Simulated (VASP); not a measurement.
# WSeS in VASP: a series of runs

The runs below take WSeS through single point, with PBE+D3(BJ).

All numbers are computed with VASP 6.6.1; they aren't measurements. Logs are shortened: lines on timing, memory, paths and dates and some standing lists are left out, and cuts for length are marked.

## Step 1: The cell of the first run

The cell holds a slab with vacuum, 3 atoms: a = 3.179 Å, b = 3.179 Å, c = 32.000 Å, α = 90.00°, β = 90.00°, γ = 120.00°.

## Step 2: Single point, PBE+D3(BJ)

The input, INCAR:

```
PREC = Accurate
ENCUT = 400
EDIFF = 1E-6
ISMEAR = 0
SIGMA = 0.02
LREAL = False
LASPH = True
NELM = 120
ALGO = Normal
ISIF = 2
LWAVE = False
LCHARG = False
LDIPOL = True
IDIPOL = 3
DIPOL = 0.5 0.5 0.500
GGA = PE
IVDW = 12
NBANDS = 20
GGA_COMPAT = False
NELMDL = -8
```

The input, KPOINTS:

```
regular mesh
0
Gamma
  12 12 1
```

The input, POSCAR:

```
WSeS
1.0
    3.1790000000      0.0000000000      0.0000000000
   -1.5895000000      2.7530947586      0.0000000000
    0.0000000000      0.0000000000     32.0000000000
W S Se
1 1 1
Direct
    0.0000000000      0.0000000000      0.5018806933
    0.3333333333      0.6666666667      0.5509274238
    0.3333333333      0.6666666667      0.4472399238
```

Potentials or basis: VASP PAW PBE potentials, release 64 (W_sv, S, Se).

The run is started by

```console
$ cat potpaw_PBE.64/W_sv/POTCAR potpaw_PBE.64/S/POTCAR potpaw_PBE.64/Se/POTCAR > POTCAR
$ mpirun -np 1 vasp_std > vasp.out
```

OUTCAR:

```text
PREC = Accurate
   ENCUT = 400
   EDIFF = 1E-6
   ISMEAR = 0
   LREAL = False
   LASPH = True
   NELM = 120
   ISIF = 2
   GGA = PE
   IVDW = 12
   NELMDL = -8
 IVDW          = 12

 ion  position               nearest neighbor table
   1  0.000  0.000  0.502-   2 2.41   2 2.41   2 2.41   3 2.53   3 2.53   3 2.53
   2  0.333  0.667  0.551-   1 2.41   1 2.41   1 2.41
   3  0.333  0.667  0.447-   1 2.53   1 2.53   1 2.53

  LATTYP: Found a hexagonal cell.
 ALAT       =     3.1790000000
 C/A-ratio  =    10.0660585090

  Lattice vectors:

 A1 = (   3.1790000000,   0.0000000000,   0.0000000000)
 A2 = (  -1.5895000000,   2.7530947586,   0.0000000000)
 A3 = (   0.0000000000,   0.0000000000,  32.0000000000)

Analysis of symmetry for initial positions (statically):
=====================================================================
 Subroutine PRICEL returns:
 Original cell was already a primitive cell.

 Routine SETGRP: Setting up the symmetry group for a
 hexagonal supercell.

 Subroutine GETGRP returns: Found  6 space group operations
 (whereof  6 operations were pure point group operations)
 out of a pool of 24 trial point group operations.

The static configuration has the point symmetry C_3v.

Analysis of symmetry for dynamics (positions and initial velocities):
=====================================================================
 Subroutine PRICEL returns:
 Original cell was already a primitive cell.

 Routine SETGRP: Setting up the symmetry group for a
 hexagonal supercell.

 Subroutine GETGRP returns: Found  6 space group operations
 (whereof  6 operations were pure point group operations)
 out of a pool of 24 trial point group operations.

The dynamic configuration has the point symmetry C_3v.

 Subroutine INISYM returns: Found  6 space group operations
 (whereof  6 operations are pure point group operations),
 and found     1 'primitive' translations

----------------------------------------------------------------------------------------

                                     Primitive cell

  volume of cell :     280.0668

  direct lattice vectors                    reciprocal lattice vectors
     3.179000000  0.000000000  0.000000000     0.314564328  0.181613800  0.000000000
    -1.589500000  2.753094759  0.000000000     0.000000000  0.363227599  0.000000000
     0.000000000  0.000000000 32.000000000     0.000000000  0.000000000  0.031250000

  length of vectors
     3.179000000  3.179000000 32.000000000     0.363227599  0.363227599  0.031250000

[... 80 lines left out ...]
   IBRION =     -1    ionic relax: 0-MD 1-quasi-New 2-CG
   NFREE  =      0    steps in history (QN), initial steepest desc. (CG)
   ISIF   =      2    stress and relaxation
   ISYM   =      2    0-nonsym 1-usesym 2-fastsym
   POTIM  = 0.5000    time-step for ionic-motion
   TEBEG  =    0.0;   TEEND  =   0.0 temperature during run
   PSTRESS=    0.0 pullay stress
   NELECT =      26.0000    total number of electrons
   NUPDOWN=      -1.0000    fix difference up-down
   EMIN   =  10.00;   EMAX   =-10.00  energy-range for DOS
   EFERMI =   0.00;   METHOD = LEGACY
   ISMEAR =     0;   SIGMA  =   0.02  broadening in eV -4-tet -1-fermi 0-gaus
   EFERMI_NEDOS =   21; number of points for ismear=-14 and -15
   IALGO  =     38    algorithm
   IMIX   =      4    mixing-type and parameters
     AMIX     =   0.40;   BMIX     =  1.00
     AMIX_MAG =   1.60;   BMIX_MAG =  1.00
  volume/ion in A,a.u.               =      93.36       629.99
  Fermi-wavevector in a.u.,A,eV,Ry     =   0.741274  1.400805  7.476225  0.549487
  Thomas-Fermi vector in A             =   1.835876
   LORBIT       =      0    0 simple, 1 ext, 2 COOP (PROOUT), +10 PAW based schemes
   GGA     = PE    functional components
   LHFCALC =     F    Hartree Fock is set to
   AEXX    =    0.0000 exact exchange contribution
   IVDW    =    12    specifies the selected vdW correction
   LEPSILON=     F    determine dielectric tensor
   LRPA    =     F    only Hartree local field effects (RPA)
 non-spin polarized calculation
 Gauss-broadening in eV      SIGMA  =   0.02
  energy-cutoff  :      400.00
  volume of cell :      280.07
 maximum number of plane-waves:      5121
 NGX is ok and might be reduce to    24
   NGX = 11   NGY = 11   NGZ =105

 number of electron      25.9999998 magnetization

 dipolmoment           0.000000      0.000000      0.035078 electrons x Angstroem

 Free energy of the ion-electron system (eV)
  ---------------------------------------------------
  ext. energy  EPLUGINS =         0.00000000
  ---------------------------------------------------
  free energy    TOTEN  =       -22.56672492 eV

  energy without entropy =      -22.56672492  energy(sigma->0) =      -22.56672492

 E-fermi :  -2.7166     XC(G=0):  -2.5442

 val. band max:       -2.9373435527   @ k =   0.3333   0.3333   0.0000
 cond. band min:      -1.2591559939   @ k =   0.1667   0.1667   0.0000
 fundamental gap:      1.6781875589
 Fermi energy:        -2.7166356380

 k-point     1 :       0.0000    0.0000    0.0000
  band No.  band energies     occupation
      1     -76.9008      2.00000
      2     -41.1764      2.00000
      3     -40.9704      2.00000
      4     -40.9704      2.00000
      5     -17.8723      2.00000
      6     -16.4186      2.00000
[... 426 lines left out ...]
     19       4.0427      0.00000
     20       6.1489      0.00000

------------------------ aborting loop because EDIFF is reached ----------------------------------------

 vacuum level on the upper side and lower side of the slab       (xc-potential included)         0.347        -0.364

 Edisp (eV)   -0.99244

 E8    (eV) :    -0.4595

  FORCE on cell =-STRESS in cart. coord.  units (eV):
  Direction    XX          YY          ZZ          XY          YZ          ZX
  --------------------------------------------------------------------------------------
  -------------------------------------------------------------------------------------
  Total       1.01570     1.01570    -0.70060    -0.00000     0.00000     0.00000
  in kB       5.81053     5.81053    -4.00794    -0.00000     0.00000     0.00000
  external pressure =        2.54 kB  Pullay stress =        0.00 kB

 VOLUME and BASIS-vectors are now :
 -----------------------------------------------------------------------------
  energy-cutoff  :      400.00
  volume of cell :      280.07
      direct lattice vectors                 reciprocal lattice vectors
     3.179000000  0.000000000  0.000000000     0.314564328  0.181613800  0.000000000
    -1.589500000  2.753094759  0.000000000     0.000000000  0.363227599  0.000000000
     0.000000000  0.000000000 32.000000000     0.000000000  0.000000000  0.031250000

 POSITION                                       TOTAL-FORCE (eV/Angst)
 -----------------------------------------------------------------------------------
      0.00000      0.00000     16.06018        -0.000000     -0.000000      0.013857
     -0.00000      1.83540     17.62968        -0.000000      0.000000     -0.210365
     -0.00000      1.83540     14.31168         0.000000     -0.000000      0.196508
 -----------------------------------------------------------------------------------
    total drift:                                0.000000     -0.000000     -0.000730

  FREE ENERGIE OF THE ION-ELECTRON SYSTEM (eV)
  ---------------------------------------------------
  free  energy   TOTEN  =       -23.5591637858 eV

  energy  without entropy=      -23.5591637858  energy(sigma->0) =      -23.55916379

 vacuum level on the upper side and lower side of the slab         2.727         2.002
```

Run time: 4.2 min. Hardware: 1 thread of Intel Xeon 8481C, shared host; peak memory 0.37 GiB.

What came out:

```yaml
Free_energy: -23.5592 eV
Largest_force: 0.210 eV/Å
Band_gap_on_the_k_mesh: 1.68 eV (least direct gap 2.03 eV)
Dispersion_energy_per_atom: -0.331 eV
```

Forces in eV/Å, atoms in the order of the input:
```
W    0.000  0.000  0.014
S    0.000  0.000 -0.210
Se   0.000  0.000  0.197
```

Caveat: spin-orbit coupling is left out, which moves the levels of the heavy elements.

## Step 3: Single point, PBE+D3(BJ)

This run uses another cell than the first one.

The input, INCAR:

```
PREC = Accurate
ENCUT = 400
EDIFF = 1E-6
ISMEAR = 0
SIGMA = 0.02
LREAL = F
LASPH = T
NELM = 120
ALGO = Normal
ISIF = 2
LWAVE = F
LCHARG = F
LDIPOL = T
IDIPOL = 3
DIPOL = 0.5 0.5 0.500
GGA = PE
IVDW = 12
NBANDS = 20
GGA_COMPAT = F
NELMDL = -8
```

The input, KPOINTS:

```
Automatic mesh
0
Gamma
  12 12 1
```

The input, POSCAR:

```
WSeS
1.0
    3.2220000000      0.0000000000      0.0000000000
   -1.6110000000      2.7903338510      0.0000000000
    0.0000000000      0.0000000000     32.0000000000
W S Se
1 1 1
Direct
    0.0000000000      0.0000000000      0.5017845932
    0.3333333333      0.6666666667      0.5491461738
    0.3333333333      0.6666666667      0.4490211738
```

Potentials or basis: VASP PAW PBE potentials, release 64 (W_sv, S, Se).

The run is started by

```console
$ cat potpaw_PBE.64/W_sv/POTCAR potpaw_PBE.64/S/POTCAR potpaw_PBE.64/Se/POTCAR > POTCAR
$ mpirun -np 1 vasp_std > vasp.out
```

Wall time 5.1 min (1 thread of Intel Xeon 8481C, shared host); peak memory 0.38 GiB.

Results (log left out):

| Item | Value |
| --- | --- |
| Free energy | -23.5621 eV |
| Largest force | 0.603 eV/Å |
| Band gap on the k mesh | 1.74 eV |
| Dispersion energy per atom | -0.326 eV |

Forces on the atoms (eV/Å):
```
W    0.000  0.000  0.067
S    0.000  0.000  0.536
Se   0.000  0.000 -0.603
```

Levels at points of the mesh, in eV from the valence-band top:
```
           k point  band 11  band 12  band 13  band 14  band 15  band 16
(0.00, 0.00, 0.00)    -1.31    -1.31    -0.04     3.02     3.02     3.32
(0.50, 0.00, 0.00)    -2.11    -1.02    -0.91     2.73     3.08     3.95
```

Caveat: spin-orbit coupling is left out, which moves the levels of the heavy elements.
